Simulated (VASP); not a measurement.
# Cd in VASP: single point with r2SCAN+D3(BJ)

Aim: the single point of Cd with r2SCAN+D3(BJ).

All numbers are computed with VASP 6.6.1; they aren't measurements. Logs are shortened: lines on timing, memory, paths and dates and some standing lists are left out, and cuts for length are marked.

### 1 The cell of the first run

The cell holds a slab with vacuum, 1 atom: a = 3.216 Å, b = 3.216 Å, c = 14.000 Å, α = 90.00°, β = 90.00°, γ = 120.00°.

### 2 Single point, r2SCAN+D3(BJ)

Contents of POSCAR:

```
Cd
1.0
    3.2160580000      0.0000000000      0.0000000000
   -1.6080290000      2.7851880000      0.0000000000
    0.0000000000      0.0000000000     14.0000000000
Cd
1
Direct
    0.0000000000      0.0000000000      0.5000000000
```

Contents of INCAR.step1:

```
  PREC = Accurate
  ENCUT = 440
  ISMEAR = 1
  SIGMA = 0.02
  LREAL = False
  LASPH = True
  NELM = 120
  LDIPOL = True
  IDIPOL = 3
  DIPOL = 0.5 0.5 0.500
  NBANDS = 12
  GGA = PE
  ALGO = Normal
  EDIFF = 1E-5
  LWAVE = True
  LCHARG = False
  GGA_COMPAT = False
  NELMDL = -8
```

Contents of INCAR.step2:

```
  PREC = Accurate
  ENCUT = 440
  EDIFF = 1E-6
  ISMEAR = 1
  SIGMA = 0.02
  LREAL = False
  LASPH = True
  NELM = 120
  ALGO = Normal
  ISIF = 2
  LWAVE = False
  LCHARG = True
  LDIPOL = True
  IDIPOL = 3
  DIPOL = 0.5 0.5 0.500
  METAGGA = R2SCAN
  LMIXTAU = True
  IVDW = 12
  VDW_S6 = 1.0
  VDW_S8 = 0.78981345
  VDW_A1 = 0.49484001
  VDW_A2 = 5.73083694
  LELF = True
  LVHAR = True
  LVACPOTAV = True
  NBANDS = 12
  ISTART = 1
  GGA_COMPAT = False
```

Contents of KPOINTS:

```
Automatic mesh
0
Gamma
  6 6 1
```

Potentials or basis: VASP PAW PBE potentials, release 64 (Cd).

Launch:

```
$ cat potpaw_PBE.64/Cd/POTCAR > POTCAR
$ cp INCAR.step1 INCAR
$ mpirun -np 1 vasp_std > vasp.out
$ cp INCAR.step2 INCAR
$ mpirun -np 1 vasp_std > vasp.out
```

OUTCAR:

```text
PREC = Accurate
   ENCUT = 440
   EDIFF = 1E-6
   ISMEAR = 1
   LREAL = False
   LASPH = True
   NELM = 120
   ISIF = 2
   METAGGA = R2SCAN
   IVDW = 12
   ISTART = 1
 IVDW          = 12

 ion  position               nearest neighbor table
   1  0.000  0.000  0.500-

  LATTYP: Found a hexagonal cell.
 ALAT       =     3.2160580000
 C/A-ratio  =     4.3531553224

  Lattice vectors:

 A1 = (   3.2160580000,   0.0000000000,   0.0000000000)
 A2 = (  -1.6080290000,   2.7851880000,   0.0000000000)
 A3 = (   0.0000000000,   0.0000000000,  14.0000000000)

Analysis of symmetry for initial positions (statically):
=====================================================================
 Subroutine PRICEL returns:
 Original cell was already a primitive cell.

 Routine SETGRP: Setting up the symmetry group for a
 hexagonal supercell.

 Subroutine GETGRP returns: Found 24 space group operations
 (whereof 24 operations were pure point group operations)
 out of a pool of 24 trial point group operations.

The static configuration has the point symmetry D_6h.

Analysis of symmetry for dynamics (positions and initial velocities):
=====================================================================
 Subroutine PRICEL returns:
 Original cell was already a primitive cell.

 Routine SETGRP: Setting up the symmetry group for a
 hexagonal supercell.

 Subroutine GETGRP returns: Found 24 space group operations
 (whereof 24 operations were pure point group operations)
 out of a pool of 24 trial point group operations.

The dynamic configuration has the point symmetry D_6h.

 Subroutine INISYM returns: Found 24 space group operations
 (whereof 24 operations are pure point group operations),
 and found     1 'primitive' translations

----------------------------------------------------------------------------------------

                                     Primitive cell

  volume of cell :     125.4026

  direct lattice vectors                    reciprocal lattice vectors
     3.216058000  0.000000000  0.000000000     0.310939666  0.179521095  0.000000000
    -1.608029000  2.785188000  0.000000000     0.000000000  0.359042190  0.000000000
     0.000000000  0.000000000 14.000000000     0.000000000  0.000000000  0.071428571

  length of vectors
     3.216058000  3.216058062 14.000000000     0.359042197  0.359042190  0.071428571

  position of ions in fractional coordinates (direct lattice)
     0.000000000  0.000000000  0.500000000

  ion indices of the primitive-cell ions
   primitive index   ion index
                 1           1

----------------------------------------------------------------------------------------

 KPOINTS: Automatic mesh

Automatic generation of k-mesh.
 Grid dimensions read from file:
 generate k-points for:    6    6    1

 Generating k-lattice:

  Cartesian coordinates                     Fractional coordinates (reciprocal lattice)
     0.051823278  0.029920183  0.000000000     0.166666667  0.000000000  0.000000000
     0.000000000  0.059840365  0.000000000     0.000000000  0.166666667  0.000000000
     0.000000000  0.000000000  0.071428571     0.000000000  0.000000000  1.000000000

  Length of vectors
     0.059840366  0.059840365  0.071428571

  Shift w.r.t. Gamma in fractional coordinates (k-lattice)
     0.000000000  0.000000000  0.000000000

 Subroutine IBZKPT returns following result:
 ===========================================

 Found      7 irreducible k-points:

 Following reciprocal coordinates:
            Coordinates               Weight
  0.000000  0.000000  0.000000      1.000000
  0.166667  0.000000  0.000000      6.000000
  0.333333  0.000000  0.000000      6.000000
  0.500000  0.000000  0.000000      3.000000
  0.166667  0.166667  0.000000      6.000000
  0.333333  0.166667  0.000000     12.000000
  0.333333  0.333333  0.000000      2.000000
   k-points           NKPTS =      7   k-points in BZ     NKDIM =      7   number of bands    NBANDS=     12
   number of dos      NEDOS =    301   number of ions     NIONS =      1
   total plane-waves  NPLWV =  55296
   dimension x,y,z NGX =    24 NGY =   24 NGZ =   96
   dimension x,y,z NGXF=    48 NGYF=   48 NGZF=  192
   ions per type =               1
   NGX,Y,Z   is equivalent  to a cutoff of  12.41, 12.41, 11.40 a.u.
   NGXF,Y,Z  is equivalent  to a cutoff of  24.81, 24.81, 22.80 a.u.
 SYSTEM =  unknown system
   PREC   = accura    normal or accurate (medium, high low for compatibility)
   ISTART =      1    job   : 0-new  1-cont  2-samecut
   ICHARG =      0    charge: 1-file 2-atom 10-const
   ISPIN  =      1    spin polarized calculation?
   LNONCOLLINEAR =      F non collinear calculations
   LSORBIT =      F    spin-orbit coupling
   LASPH  =      T    aspherical Exc in radial PAW
   ENCUT  =  440.0 eV  32.34 Ry    5.69 a.u.   5.50  5.50 23.94*2*pi/ulx,y,z
   NELM   =    120;   NELMIN=  2; NELMDL=  0     # of ELM steps
   EDIFF  = 0.1E-05   stopping-criterion for ELM
   LREAL  =      F    real-space projection
   EDIFFG = 0.1E-04   stopping-criterion for IOM
   NSW    =      0    number of steps for IOM
   IBRION =     -1    ionic relax: 0-MD 1-quasi-New 2-CG
   NFREE  =      0    steps in history (QN), initial steepest desc. (CG)
   ISIF   =      2    stress and relaxation
   ISYM   =      2    0-nonsym 1-usesym 2-fastsym
   POTIM  = 0.5000    time-step for ionic-motion
   TEBEG  =    0.0;   TEEND  =   0.0 temperature during run
   PSTRESS=    0.0 pullay stress
   NELECT =      12.0000    total number of electrons
   NUPDOWN=      -1.0000    fix difference up-down
   EMIN   =  10.00;   EMAX   =-10.00  energy-range for DOS
   EFERMI =   0.00;   METHOD = LEGACY
   ISMEAR =     1;   SIGMA  =   0.02  broadening in eV -4-tet -1-fermi 0-gaus
   EFERMI_NEDOS =   21; number of points for ismear=-14 and -15
   IALGO  =     38    algorithm
   IMIX   =      4    mixing-type and parameters
     AMIX     =   0.40;   BMIX     =  1.00
     AMIX_MAG =   1.60;   BMIX_MAG =  1.00
  volume/ion in A,a.u.               =     125.40       846.26
  Fermi-wavevector in a.u.,A,eV,Ry     =   0.748801  1.415029  7.628827  0.560703
  Thomas-Fermi vector in A             =   1.845173
   LORBIT       =      0    0 simple, 1 ext, 2 COOP (PROOUT), +10 PAW based schemes
   METAGGA = R2SCAN    functional components
   LHFCALC =     F    Hartree Fock is set to
   AEXX    =    0.0000 exact exchange contribution
   IVDW    =    12    specifies the selected vdW correction
   LEPSILON=     F    determine dielectric tensor
   LRPA    =     F    only Hartree local field effects (RPA)
 non-spin polarized calculation
 Methfessel and Paxton  Order N= 1 SIGMA  =   0.02
  energy-cutoff  :      440.00
  volume of cell :      125.40
 maximum number of plane-waves:      2663
 NGX is ok and might be reduce to    24

 dipolmoment           0.000000      0.000000      0.000000 electrons x Angstroem

 number of electron      11.9999995 magnetization

 dipolmoment           0.000000      0.000000     -0.000000 electrons x Angstroem

 Free energy of the ion-electron system (eV)
  ---------------------------------------------------
  ext. energy  EPLUGINS =         0.00000000
  ---------------------------------------------------
  free energy    TOTEN  =       -19.59409252 eV

  energy without entropy =      -19.59367768  energy(sigma->0) =      -19.59395424

 E-fermi :  -2.3926     XC(G=0):  -3.0859

 val. band max:       -2.5196385259   @ k =   0.0000   0.0000   0.0000
 cond. band min:      -2.3886147215   @ k =   0.5000   0.0000   0.0000
 fundamental gap:      0.1310238044
 Fermi energy:        -2.3926427511

 k-point     1 :       0.0000    0.0000    0.0000
  band No.  band energies     occupation
      1     -11.7988      2.00000
      2     -11.4146      2.00000
      3     -11.4146      2.00000
      4     -11.1153      2.00000
      5     -11.1153      2.00000
      6      -8.1996      2.00000
      7      -2.5196      2.00000
      8       0.7096      0.00000
      9       1.9161      0.00000
     10       2.2573      0.00000
     11       5.4289      0.00000
     12       5.9598      0.00000

 k-point     2 :       0.1667    0.0000    0.0000
  band No.  band energies     occupation
      1     -11.6830      2.00000
      2     -11.4467      2.00000
      3     -11.2597      2.00000
      4     -11.2408      2.00000
      5     -11.1389      2.00000
      6      -7.6467      2.00000
      7      -1.8562      0.00000
      8       1.2435      0.00000
      9       2.4767      0.00000
     10       2.7849      0.00000
     11       5.9924      0.00000
     12       6.4572      0.00000

 k-point     3 :       0.3333    0.0000    0.0000
  band No.  band energies     occupation
      1     -11.7599      2.00000
      2     -11.4693      2.00000
      3     -11.2613      2.00000
      4     -11.1858      2.00000
      5     -10.9335      2.00000
      6      -5.8092      2.00000
      7      -0.0201      0.00000
      8       1.9342      0.00000
      9       2.8686      0.00000
     10       4.1180      0.00000
     11       4.3909      0.00000
     12       7.0650      0.00000

 k-point     4 :       0.5000    0.0000    0.0000
  band No.  band energies     occupation
      1     -11.8445      2.00000
      2     -11.5744      2.00000
      3     -11.2091      2.00000
      4     -11.1473      2.00000
      5     -10.7609      2.00000
      6      -2.7290      2.00000
      7      -2.3886      0.66667
      8       2.0525      0.00000
      9       4.0534      0.00000
     10       5.4931      0.00000
     11       5.6193      0.00000
     12       6.7614      0.00000

 k-point     5 :       0.1667    0.1667    0.0000
  band No.  band energies     occupation
      1     -11.5264      2.00000
      2     -11.5098      2.00000
      3     -11.3926      2.00000
      4     -11.1971      2.00000
      5     -11.0358      2.00000
      6      -6.4301      2.00000
      7      -0.6034      0.00000
      8       2.3125      0.00000
      9       3.5845      0.00000
     10       3.8275      0.00000
     11       4.6475      0.00000
     12       5.4688      0.00000

 k-point     6 :       0.3333    0.1667    0.0000
  band No.  band energies     occupation
      1     -11.6370      2.00000
      2     -11.5154      2.00000
      3     -11.2716      2.00000
      4     -11.2275      2.00000
      5     -10.9279      2.00000
      6      -3.8478      2.00000
      7       0.0015      0.00000
      8       1.6404      0.00000
      9       3.7922      0.00000
     10       4.4778      0.00000
     11       5.2932      0.00000
     12       5.9932      0.00000

 k-point     7 :       0.3333    0.3333    0.0000
  band No.  band energies     occupation
      1     -11.4267      2.00000
      2     -11.4267      2.00000
      3     -11.2567      2.00000
      4     -11.2567      2.00000
      5     -11.2218      2.00000
      6      -1.1145      0.00000
      7      -0.3336      0.00000
      8      -0.3336      0.00000
      9       3.3582      0.00000
     10       5.5535      0.00000
     11       5.5536      0.00000
     12       7.1531      0.00000

------------------------ aborting loop because EDIFF is reached ----------------------------------------

 Edisp (eV)   -0.05210

 E8    (eV) :    -0.0193

  FORCE on cell =-STRESS in cart. coord.  units (eV):
  Direction    XX          YY          ZZ          XY          YZ          ZX
  --------------------------------------------------------------------------------------
  -------------------------------------------------------------------------------------
  Total      -1.67993    -1.67993    -0.05622    -0.00000     0.00000     0.00000
  in kB     -21.46330   -21.46330    -0.71825    -0.00000     0.00000     0.00000
  external pressure =      -14.55 kB  Pullay stress =        0.00 kB

 VOLUME and BASIS-vectors are now :
 -----------------------------------------------------------------------------
  energy-cutoff  :      440.00
  volume of cell :      125.40
      direct lattice vectors                 reciprocal lattice vectors
     3.216058000  0.000000000  0.000000000     0.310939666  0.179521095  0.000000000
    -1.608029000  2.785188000  0.000000000     0.000000000  0.359042190  0.000000000
     0.000000000  0.000000000 14.000000000     0.000000000  0.000000000  0.071428571

 POSITION                                       TOTAL-FORCE (eV/Angst)
 -----------------------------------------------------------------------------------
      0.00000      0.00000      7.00000        -0.000000      0.000000      0.000000
 -----------------------------------------------------------------------------------
    total drift:                               -0.000000     -0.000000      0.000000

  FREE ENERGIE OF THE ION-ELECTRON SYSTEM (eV)
  ---------------------------------------------------
  free  energy   TOTEN  =       -19.6461916823 eV

  energy  without entropy=      -19.6457768389  energy(sigma->0) =      -19.64605340

 vacuum level on the upper side and lower side of the slab         1.087         1.087
```

Run time: 90 s. Hardware: 1 thread of Intel Xeon 8259CL, shared host; peak memory 0.2 GiB.

Results:

| Quantity | Value |
| --- | --- |
| Free energy | -19.6462 eV |
| Band gap on the k mesh | zero (bands 6 and 7 overlap by 1.41 eV) |
| Dispersion energy per atom | -0.052 eV |

Caveat: the k points lie up to 0.38 Å⁻¹ apart, too coarse for converged energies and pressures of a metal; three body term missing; the PAW data sets were made with another functional, which shifts forces and pressure a little.

The gap in the log of VASP goes by the Fermi energy; the results here count the filled bands.